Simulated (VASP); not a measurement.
Set up this calculation in VASP 6.6.1, as the native input.

- Task: relaxation of cell and atoms
- Functional: PBE
- Potentials or basis: VASP PAW PBE potentials, release 64 (Nd_3, Al, S), 4f in core
- Cutoff: 500 eV
- k mesh: 12 × 12 × 10
- Occupations: gaussian, width 0.1 eV
- Spin: no spin polarisation
- Dipole correction: no
- Mended: yes
- Further INCAR settings: ALGO = Normal; EDIFF = 1e-07; IBRION = 2; EDIFFG = -0.01; NSW = 100; ISIF = 3

The structure of NdAl2S lies in POSCAR:

```
NdAl2S
1.0
    4.0478820978      0.0000000000      0.0000000000
    0.0000000000      4.0478820978      0.0000000000
    0.0000000000      0.0000000000      5.1595321000
Nd Al S
1 2 1
Direct
    0.0000000000      0.0000000000      0.0000000000
    0.5000000000      0.0000000000      0.5000000000
    0.0000000000      0.5000000000      0.5000000000
    0.5000000000      0.5000000000      0.0000000000
```

The cell was built from a structure type or drawn by symmetry, and may not be a known phase.

One way to write it, as run:

INCAR

```
SYSTEM = NdAl2S
PREC = Accurate
ENCUT = 500
EDIFF = 1E-7
ISMEAR = 0
SIGMA = 0.1
LREAL = .FALSE.
LASPH = .TRUE.
NELM = 200
ALGO = Normal
ISIF = 3
LWAVE = .FALSE.
LCHARG = .FALSE.
GGA = PE
IBRION = 2
NSW = 100
EDIFFG = -0.01
GGA_COMPAT = .FALSE.
NELMIN = 4
LMAXMIX = 6
```

KPOINTS

```
regular mesh
0
G
  12 12 10
  0 0 0
```

Potentials or basis: VASP PAW PBE potentials, release 64 (Nd_3, Al, S), 4f in core.

Command:

```bash
$ cat potpaw_PBE.64/Nd_3/POTCAR potpaw_PBE.64/Al/POTCAR potpaw_PBE.64/S/POTCAR > POTCAR
$ mpirun -np 1 vasp_std > vasp.out
```

Results of the run:

The relaxed volume is 22.79 Å³/atom and the relaxed cell is a = 3.938 Å, b = 3.938 Å, c = 5.880 Å, α = 90.00°, β = 90.00°, γ = 90.00°. The space group after relaxing (to 0.1 Å) is P4/mmm (No. 123) and the energy gained by relaxing is 32.5 meV/atom. The ionic steps are 9. The pressure after relaxing is 0.0 GPa and the band gap on the k mesh is zero (an odd number of electrons rules out a gap without spin polarisation).

Caveat: spin-orbit coupling is left out, which moves the levels of the heavy elements; the 4f electrons are frozen in the core, so they carry no moment and show no levels; the run has no spin polarisation.

Wall time 12 min on 1 thread of AMD EPYC 9R45 96-Core Processor (Zen 5), on a shared host, peak memory 0.34 GiB.
